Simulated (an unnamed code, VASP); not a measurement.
**Two plane-wave programs on Tl**

INCAR

```
  PREC = Accurate
  ENCUT = 520
  EDIFF = 1E-7
  ISMEAR = 0
  SIGMA = 0.15
  LREAL = F
  LASPH = T
  NELM = 100
  ALGO = Fast
  ISIF = 2
  LWAVE = F
  LCHARG = F
  GGA = PS
  NBANDS = 12
```

Contents of KPOINTS:

```
regular mesh
0
Gamma
  18 18 18
```

File POSCAR:

```
Tl
1.0
   -1.8827700000      1.8827700000      1.8827700000
    1.8827700000     -1.8827700000      1.8827700000
    1.8827700000      1.8827700000     -1.8827700000
Tl
1
Direct
    0.0000000000      0.0000000000      0.0000000000
```

Input for the unnamed code:

```yaml
crystal:
  lattice:
    - [-1.88277, 1.88277, 1.88277]
    - [1.88277, -1.88277, 1.88277]
    - [1.88277, 1.88277, -1.88277]
  atoms:
    - { symbol: Tl, position: [0.0, 0.0, 0.0] }
basis:
  ecutwfc: 420
kpoints:
  mp_grid: { grid: [18, 18, 18] }
hamiltonian:
  xc: pbesol
scf:
  occupations: { method: gaussian, width: 0.15 }
output:
  forces: true
  stress: true
  eigenvalues: true
```

Change from the starting cell: strain -0.030 along x and y, -0.030 along z, atoms carried along.

Alike in both runs: task single point; functional PBEsol; k mesh 18 × 18 × 18; occupations gaussian, width 0.15 eV; no spin polarisation.

|  | VASP | unnamed code |
| --- | --- | --- |
| version | VASP 6.6.1 | unnamed code |
| potentials or method | VASP PAW PBE potentials, release 64 (Tl_d) | scalar-relativistic, plane waves, PAW |
| plane-wave cutoff (eV) | 520 | 420 |
| valence electrons in the cell | 13 | 13 |

```csv
,VASP,unnamed code,unnamed code less VASP
gap on the k mesh at the Fermi level (eV),none,none,-
pressure (GPa),2.9,2.9,+0.06
```

VASP's potentials were made for PBE, not for PBEsol. A gap of «none» marks a metal or a gap that the smearing closes. The functional is the same, so the differences come from potentials, cutoffs and numerics.

Spin-orbit coupling is off throughout.

How long it took:

- unnamed code: 3.4 s of wall time on 1 thread of an Arm Neoverse V1, started by `dft run input.yaml --threads 1 --pin off --max-ram 2560MiB --backend cpu --events-out ev --progress --plain --runs-dir out`.

Each run was timed once on a shared host, so it is rough. A time includes anything else that the run computed. The unnamed code was a development build. These times show the scale of the cost.
